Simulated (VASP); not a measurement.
# Ni (Fm-3m) in VASP: further runs

The runs below take Ni through single point, with HSE06.

Program: VASP 6.6.1. These are calculated values, not measurements. Logs are shortened: lines on timing, memory, paths and dates and some standing lists are left out, and cuts for length are marked.

### 1 The cell of the first run

The structure is cubic, space group Fm-3m (No. 225). The conventional cell has a = 3.414 Å, b = 3.414 Å, c = 3.414 Å, α = 90.00°, β = 90.00°, γ = 90.00°. Ni (site symmetry m-3m) has 12 Ni at 2.41 Å within 3.2 Å.

### 2 Single point, HSE06

The input, POSCAR:

```
Ni
1.0
    0.0000000000      1.7068933900      1.7068933900
    1.7068933900      0.0000000000      1.7068933900
    1.7068933900      1.7068933900      0.0000000000
Ni
1
Direct
    0.0000000000      0.0000000000      0.0000000000
```

The input, INCAR.step1:

```
SYSTEM = Ni
PREC = Accurate ; ENCUT = 510
EDIFF = 1E-5 ; ISMEAR = -1
SIGMA = 0.1 ; LREAL = .FALSE.
LASPH = .TRUE. ; NELM = 120
ALGO = Normal ; ISIF = 2
LWAVE = .TRUE. ; NBANDS = 15
GGA = PE ; GGA_COMPAT = .FALSE.
```

The input, INCAR.step2:

```
SYSTEM = Ni
PREC = Accurate ; ENCUT = 510
EDIFF = 1E-6 ; ISMEAR = -1
SIGMA = 0.1 ; LREAL = .FALSE.
LASPH = .TRUE. ; NELM = 120
ALGO = Normal ; ISIF = 2
LWAVE = .FALSE. ; LCHARG = .TRUE.
GGA = PE ; LHFCALC = .TRUE.
HFSCREEN = 0.2079 ; PRECFOCK = Normal
LELF = .TRUE. ; LVHAR = .TRUE.
NBANDS = 15 ; ISTART = 1
GGA_COMPAT = .FALSE.
```

The input, KPOINTS:

```
Automatic mesh
0
G
  6 6 6
  0 0 0
```

Potentials or basis: VASP PAW PBE potentials, release 64 (Ni_sv_GW).

Launch:

```bash
$ cat potpaw_PBE.64/Ni_sv_GW/POTCAR > POTCAR
$ cp INCAR.step1 INCAR
$ mpirun -np 1 vasp_std > vasp.out
$ cp INCAR.step2 INCAR
$ mpirun -np 1 vasp_std > vasp.out
```

OUTCAR:

```text
SYSTEM = Ni
   PREC = Accurate
   ENCUT = 510
   EDIFF = 1E-6
   ISMEAR = -1
   LREAL = .FALSE.
   LASPH = .TRUE.
   NELM = 120
   ISIF = 2
   GGA = PE
   LHFCALC = .TRUE.
   HFSCREEN = 0.2079
   PRECFOCK = Normal
   ISTART = 1

 ion  position               nearest neighbor table
   1  0.000  0.000  0.000-

  LATTYP: Found a face centered cubic cell.
 ALAT       =     3.4137867800

  Lattice vectors:

 A1 = (   0.0000000000,   1.7068933900,   1.7068933900)
 A2 = (   1.7068933900,   0.0000000000,   1.7068933900)
 A3 = (   1.7068933900,   1.7068933900,   0.0000000000)

Analysis of symmetry for initial positions (statically):
=====================================================================
 Subroutine PRICEL returns:
 Original cell was already a primitive cell.

 Routine SETGRP: Setting up the symmetry group for a
 face centered cubic supercell.

 Subroutine GETGRP returns: Found 48 space group operations
 (whereof 48 operations were pure point group operations)
 out of a pool of 48 trial point group operations.

The static configuration has the point symmetry O_h .

Analysis of symmetry for dynamics (positions and initial velocities):
=====================================================================
 Subroutine PRICEL returns:
 Original cell was already a primitive cell.

 Routine SETGRP: Setting up the symmetry group for a
 face centered cubic supercell.

 Subroutine GETGRP returns: Found 48 space group operations
 (whereof 48 operations were pure point group operations)
 out of a pool of 48 trial point group operations.

The dynamic configuration has the point symmetry O_h .

 Subroutine INISYM returns: Found 48 space group operations
 (whereof 48 operations are pure point group operations),
 and found     1 'primitive' translations

----------------------------------------------------------------------------------------

                                     Primitive cell

  volume of cell :       9.9460

  direct lattice vectors                    reciprocal lattice vectors
     0.000000000  1.706893390  1.706893390    -0.292929836  0.292929836  0.292929836
     1.706893390  0.000000000  1.706893390     0.292929836 -0.292929836  0.292929836
     1.706893390  1.706893390  0.000000000     0.292929836  0.292929836 -0.292929836

  length of vectors
     2.413911782  2.413911782  2.413911782     0.507369358  0.507369358  0.507369358

  position of ions in fractional coordinates (direct lattice)
     0.000000000  0.000000000  0.000000000

  ion indices of the primitive-cell ions
   primitive index   ion index
                 1           1

----------------------------------------------------------------------------------------

 KPOINTS: Automatic mesh

Automatic generation of k-mesh.
 Grid dimensions read from file:
 generate k-points for:    6    6    6

 Generating k-lattice:

  Cartesian coordinates                     Fractional coordinates (reciprocal lattice)
    -0.048821639  0.048821639  0.048821639     0.166666667  0.000000000  0.000000000
     0.048821639 -0.048821639  0.048821639     0.000000000  0.166666667  0.000000000
     0.048821639  0.048821639 -0.048821639     0.000000000  0.000000000  0.166666667

  Length of vectors
     0.084561560  0.084561560  0.084561560

  Shift w.r.t. Gamma in fractional coordinates (k-lattice)
     0.000000000  0.000000000  0.000000000

 Subroutine IBZKPT returns following result:
 ===========================================

 Found     16 irreducible k-points:

 Following reciprocal coordinates:
            Coordinates               Weight
  0.000000  0.000000  0.000000      1.000000
  0.166667  0.000000  0.000000      8.000000
  0.333333  0.000000  0.000000      8.000000
  0.500000  0.000000  0.000000      4.000000
  0.166667  0.166667  0.000000      6.000000
  0.333333  0.166667  0.000000     24.000000
[... 8 lines left out ...]
 -0.333333  0.333333  0.166667     24.000000
 -0.333333  0.500000  0.166667     12.000000
   k-points           NKPTS =     16   k-points in BZ     NKDIM =    216   number of bands    NBANDS=     15
   number of dos      NEDOS =    301   number of ions     NIONS =      1
   total plane-waves  NPLWV =   5832
   dimension x,y,z NGX =    18 NGY =   18 NGZ =   18
   dimension x,y,z NGXF=    36 NGYF=   36 NGZF=   36
   ions per type =               1
   NGX,Y,Z   is equivalent  to a cutoff of  12.40, 12.40, 12.40 a.u.
   NGXF,Y,Z  is equivalent  to a cutoff of  24.79, 24.79, 24.79 a.u.
 SYSTEM =  Ni
   PREC   = accura    normal or accurate (medium, high low for compatibility)
   ISTART =      1    job   : 0-new  1-cont  2-samecut
   ICHARG =      0    charge: 1-file 2-atom 10-const
   ISPIN  =      1    spin polarized calculation?
   LNONCOLLINEAR =      F non collinear calculations
   LSORBIT =      F    spin-orbit coupling
   LASPH  =      T    aspherical Exc in radial PAW
   ENCUT  =  510.0 eV  37.48 Ry    6.12 a.u.   4.44  4.44  4.44*2*pi/ulx,y,z
   NELM   =    120;   NELMIN=  2; NELMDL=  0     # of ELM steps
   EDIFF  = 0.1E-05   stopping-criterion for ELM
   LREAL  =      F    real-space projection
   EDIFFG = 0.1E-04   stopping-criterion for IOM
   NSW    =      0    number of steps for IOM
   IBRION =     -1    ionic relax: 0-MD 1-quasi-New 2-CG
   NFREE  =      0    steps in history (QN), initial steepest desc. (CG)
   ISIF   =      2    stress and relaxation
   ISYM   =      3    0-nonsym 1-usesym 2-fastsym
   POTIM  = 0.5000    time-step for ionic-motion
   TEBEG  =    0.0;   TEEND  =   0.0 temperature during run
   PSTRESS=    0.0 pullay stress
   NELECT =      18.0000    total number of electrons
   NUPDOWN=      -1.0000    fix difference up-down
   EMIN   =  10.00;   EMAX   =-10.00  energy-range for DOS
   EFERMI =   0.00;   METHOD = LEGACY
   ISMEAR =    -1;   SIGMA  =   0.10  broadening in eV -4-tet -1-fermi 0-gaus
   EFERMI_NEDOS =   21; number of points for ismear=-14 and -15
   IALGO  =     38    algorithm
   IMIX   =      1    mixing-type and parameters
     AMIX     =   0.40;   BMIX     =  1.00
     AMIX_MAG =   1.60;   BMIX_MAG =  1.00
  volume/ion in A,a.u.               =       9.95        67.12
  Fermi-wavevector in a.u.,A,eV,Ry     =   1.995029  3.770059 54.153116  3.980142
  Thomas-Fermi vector in A             =   3.011817
   LORBIT       =      0    0 simple, 1 ext, 2 COOP (PROOUT), +10 PAW based schemes
   GGA     = PE    functional components
   LHFCALC =     T    Hartree Fock is set to
   PRECFOCK=normal    Normal, Fast or Accurate (Low or Medium for compatibility)
   ENCUT4O =  -1.0   cutoff for four orbital integrals eV
   NKREDX  =     1    reduce k-point grid by
   NKREDY  =     1    reduce k-point grid by
   NKREDZ  =     1    reduce k-point grid by
   AEXX    =    0.2500 exact exchange contribution
   HFSCREEN=    0.2079 screening length (either q_TF or 0.3 A-1)
   HFSCREENC=   0.2079 screening length for correlation (either q_TF or 0.3 A-1)
   ENCUTFOCK=  -1.0 apply spherical cutoff to Coloumb kernel
   IVDW    =     0    specifies the selected vdW correction
   LEPSILON=     F    determine dielectric tensor
   LRPA    =     F    only Hartree local field effects (RPA)
 non-spin polarized calculation
  energy-cutoff  :      510.00
  volume of cell :        9.95
 maximum number of plane-waves:       274
 NGX is ok and might be reduce to    18
  NGX = 14; NGY = 14; NGZ = 14

 number of electron      17.9999981 magnetization

 Free energy of the ion-electron system (eV)
  ---------------------------------------------------
  ext. energy  EPLUGINS =         0.00000000
  ---------------------------------------------------
  free energy    TOTEN  =        -5.19738754 eV

  energy without entropy =       -5.15081936  energy(sigma->0) =       -5.17410345

 E-fermi :   7.9588     XC(G=0): -11.6348

 val. band max:        7.8845229827   @ k =   0.5000   0.1667   0.0000
 cond. band min:       8.0197336398   @ k =  -0.3333   0.3333   0.1667
 fundamental gap:      0.1352106571
 Fermi energy:         7.9587909388

 k-point     1 :       0.0000    0.0000    0.0000
  band No.  band energies     occupation
      1    -100.4995      2.00000
      2     -59.0943      2.00000
      3     -59.0943      2.00000
      4     -59.0943      2.00000
      5      -2.0733      2.00000
      6       5.3295      2.00000
      7       5.3295      2.00000
      8       5.3295      2.00000
      9       6.2348      2.00000
     10       6.2348      2.00000
     11      34.0758      0.00000
     12      39.1227      0.00000
     13      39.1227      0.00000
     14      39.1227      0.00000
     15      42.5438      0.00000

 k-point     2 :       0.1667    0.0000    0.0000
  band No.  band energies     occupation
      1    -100.4853      2.00000
      2     -59.1867      2.00000
      3     -59.1090      2.00000
      4     -59.1090      2.00000
      5      -0.8087      2.00000
      6       5.0564      2.00000
      7       5.5173      2.00000
      8       5.5173      2.00000
      9       6.2763      2.00000
     10       6.2763      2.00000
     11      29.8923      0.00000
     12      35.1455      0.00000
     13      37.9467      0.00000
     14      37.9467      0.00000
     15      43.3390      0.00000

 k-point     3 :       0.3333    0.0000    0.0000
  band No.  band energies     occupation
      1    -100.4547      2.00000
      2     -59.3669      2.00000
      3     -59.1369      2.00000
      4     -59.1368      2.00000
      5       1.7782      2.00000
      6       5.2134      2.00000
      7       5.2134      2.00000
      8       5.6276      2.00000
      9       7.1901      1.99908
     10       7.1901      1.99908
     11      21.3993      0.00000
     12      33.4847      0.00000
     13      36.9324      0.00000
     14      36.9324      0.00000
     15      40.9811      0.00000

 k-point     4 :       0.5000    0.0000    0.0000
  band No.  band energies     occupation
      1    -100.4397      2.00000
      2     -59.4590      2.00000
      3     -59.1524      2.00000
      4     -59.1524      2.00000
      5       2.3716      2.00000
      6       4.9929      2.00000
      7       4.9929      2.00000
      8       7.7999      1.66079
      9       7.8000      1.66078
     10       8.2884      0.07142
     11      16.3309      0.00000
     12      32.5358      0.00000
     13      36.6096      0.00000
     14      36.6096      0.00000
     15      39.2460      0.00000
[... 163 lines left out ...]
 k-point    14 :       0.5000    0.3333    0.1667
  band No.  band energies     occupation
      1    -100.4352      2.00000
      2     -59.3683      2.00000
      3     -59.2467      2.00000
      4     -59.1825      2.00000
      5       3.1272      2.00000
      6       4.0634      2.00000
      7       4.8338      2.00000
      8       6.4020      2.00000
      9       7.4167      1.99119
     10      10.4752      0.00000
     11      23.0082      0.00000
     12      24.0848      0.00000
     13      28.1247      0.00000
     14      38.2925      0.00000
     15      41.0012      0.00000

 k-point    15 :      -0.3333    0.3333    0.1667
  band No.  band energies     occupation
      1    -100.4253      2.00000
      2     -59.3810      2.00000
      3     -59.2906      2.00000
      4     -59.2040      2.00000
      5       3.5420      2.00000
      6       4.0036      2.00000
      7       4.9319      2.00000
      8       6.1092      2.00000
      9       8.0197      0.70438
     10      14.8069      0.00000
     11      17.0790      0.00000
     12      24.2727      0.00000
     13      25.4599      0.00000
     14      38.8603      0.00000
     15      41.8914      0.00000

 k-point    16 :      -0.3333    0.5000    0.1667
  band No.  band energies     occupation
      1    -100.4205      2.00000
      2     -59.3900      2.00000
      3     -59.2863      2.00000
      4     -59.2379      2.00000
      5       2.8120      2.00000
      6       3.7154      2.00000
      7       5.8610      2.00000
      8       6.5498      2.00000
      9       8.4863      0.01018
     10      15.3777      0.00000
     11      20.1952      0.00000
     12      21.0361      0.00000
     13      22.9551      0.00000
     14      37.2884      0.00000
     15      41.7351      0.00000

------------------------ aborting loop because EDIFF is reached ----------------------------------------

  FORCE on cell =-STRESS in cart. coord.  units (eV):
  Direction    XX          YY          ZZ          XY          YZ          ZX
  --------------------------------------------------------------------------------------
  -------------------------------------------------------------------------------------
  Total        0.4442527      0.4442527      0.4442527     -0.0000000      0.0000000      0.0000000
  in kB       71.5634822     71.5634822     71.5634822     -0.0000000      0.0000000      0.0000000
  external PRESSURE =      71.5634822 kB  Pullay stress =       0.0000000 kB

 VOLUME and BASIS-vectors are now :
 -----------------------------------------------------------------------------
  energy-cutoff  :      510.00
  volume of cell :        9.95
      direct lattice vectors                 reciprocal lattice vectors
     0.000000000  1.706893390  1.706893390    -0.292929836  0.292929836  0.292929836
     1.706893390  0.000000000  1.706893390     0.292929836 -0.292929836  0.292929836
     1.706893390  1.706893390  0.000000000     0.292929836  0.292929836 -0.292929836

 POSITION                                       TOTAL-FORCE (eV/Angst)
 -----------------------------------------------------------------------------------
      0.00000      0.00000      0.00000         0.000000     -0.000000      0.000000
 -----------------------------------------------------------------------------------
    total drift:                                0.000001      0.000000      0.000002

  FREE ENERGIE OF THE ION-ELECTRON SYSTEM (eV)
  ---------------------------------------------------
  free  energy   TOTEN  =        -5.1973875352 eV

  energy  without entropy=       -5.1508193581  energy(sigma->0) =       -5.17410345
```

It took 9.9 min on 1 thread of AMD EPYC 9R45 (Zen 5), shared host; peak memory 0.2 GiB.

Results:

```yaml
Free_energy: -5.1974 eV
Pressure: 7.2 GPa
Band_gap_on_the_k_mesh: zero (bands 9 and 10 overlap by 2.25 eV)
```

Levels at points of the mesh, in eV from the Fermi level:
```tsv
k point	band 6	band 7	band 8	band 9	band 10	band 11	band 12	band 13
(0.00, 0.00, 0.00)	-2.63	-2.63	-2.63	-1.72	-1.72	26.12	31.16	31.16
(0.50, 0.00, 0.00)	-2.97	-2.97	-0.16	-0.16	0.33	8.37	24.58	28.65
(0.50, 0.50, 0.00)	-4.93	-0.73	0.53	0.53	3.64	11.99	17.67	17.67
```

Caveat: the k points lie up to 0.53 Å⁻¹ apart, too coarse for converged energies and pressures of a metal; the PAW data sets were made with another functional, which shifts forces and pressure a little; the run has no spin polarisation. Spin polarisation is off, so any magnetic state and its effect on volume and gap are missing.

(Continued in part 2 of 2.)

The gap in the log of VASP goes by the Fermi energy; the results here count the filled bands.